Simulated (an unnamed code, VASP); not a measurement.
B3C2 in VASP and in the unnamed code

Contents of INCAR:

```
ALGO = Normal ; EDIFF = 1E-6
ENCUT = 520 ; GGA = PE
ISIF = 2 ; ISMEAR = 0
LASPH = True ; LCHARG = False
LREAL = False ; LWAVE = False
NBANDS = 16 ; NELM = 100
PREC = Accurate ; SIGMA = 0.1
```

Contents of KPOINTS:

```
k-points
0
Gamma
  6 6 4
```

The input POSCAR:

```
B3C2
1.0
    3.1116840600      0.0000000000      0.0000000000
    0.0000000000      3.1116840600      0.0000000000
    0.0000000000      0.0000000000      4.5831336000
B C
3 2
Direct
    0.5000000000      0.0000000000      0.9934612500
    0.0000000000      0.5000000000      0.9934612500
    0.0000000000      0.0000000000      0.2721384500
    0.0000000000      0.0000000000      0.7211286400
    0.5000000000      0.5000000000      0.2898103300
```

Input for the unnamed code:

```yaml
crystal:
  lattice:
    - [3.11168406, 0.0, 0.0]
    - [0.0, 3.11168406, 0.0]
    - [0.0, 0.0, 4.5831336]
  atoms:
    - { symbol: B, position: [0.5, 0.0, 0.99346125] }
    - { symbol: B, position: [0.0, 0.5, 0.99346125] }
    - { symbol: B, position: [0.0, 0.0, 0.27213845] }
    - { symbol: C, position: [0.0, 0.0, 0.72112864] }
    - { symbol: C, position: [0.5, 0.5, 0.28981033] }
basis:
  ecutwfc: 420
kpoints:
  mp_grid: { grid: [6, 6, 4] }
hamiltonian:
  xc: pbe
scf:
  occupations: { method: gaussian, width: 0.1 }
  lower_state_search: "off"
output:
  forces: true
  stress: true
  eigenvalues: true
```

Change from the starting cell: species swapped into the Cu3Te2 type (P4mm, No. 99).

Alike in both runs: task single point; functional PBE; k mesh 6 × 6 × 4; occupations gaussian, width 0.1 eV; no spin polarisation.

|  | VASP | unnamed code |
| --- | --- | --- |
| version | VASP 6.6.1 | unnamed code |
| potentials or method | VASP PAW PBE potentials, release 64 (B, C) | scalar-relativistic, plane waves, PAW |
| plane-wave cutoff (eV) | 520 | 420 |
| valence electrons in the cell | 17 | 17 |

VASP gave:

| Quantity | Value |
| --- | --- |
| gap on the k mesh at the Fermi level (eV) | none |
| rms of the force components (eV/Å) | 1.399 |

Task: What did the unnamed code give for the same quantities?

Result: gap on the k mesh at the Fermi level (eV): none; rms of the force components (eV/Å): 1.401.

Atom by atom the forces differ by 0.004 eV/Å (rms over components). A gap of «none» marks a metal or a gap that the smearing closes.

Cost of the runs:

|  | VASP | unnamed code |
| --- | --- | --- |
| wall time | not given | 3.2 s |
| run on | 1 core | 1 thread |
| processor | Intel Xeon 8259CL | Intel Xeon at 2.5 GHz (Skylake/Cascade Lake) |
| launch command | `mpirun -np 1 vasp_std > vasp.out` | `dft run input.yaml --threads 1 --pin off --max-ram 2560MiB --backend cpu --events-out ev --progress --plain --runs-dir out` |

Each run was timed once on a shared host, so it is rough. A time includes anything else that the run computed. The unnamed code was a development build.
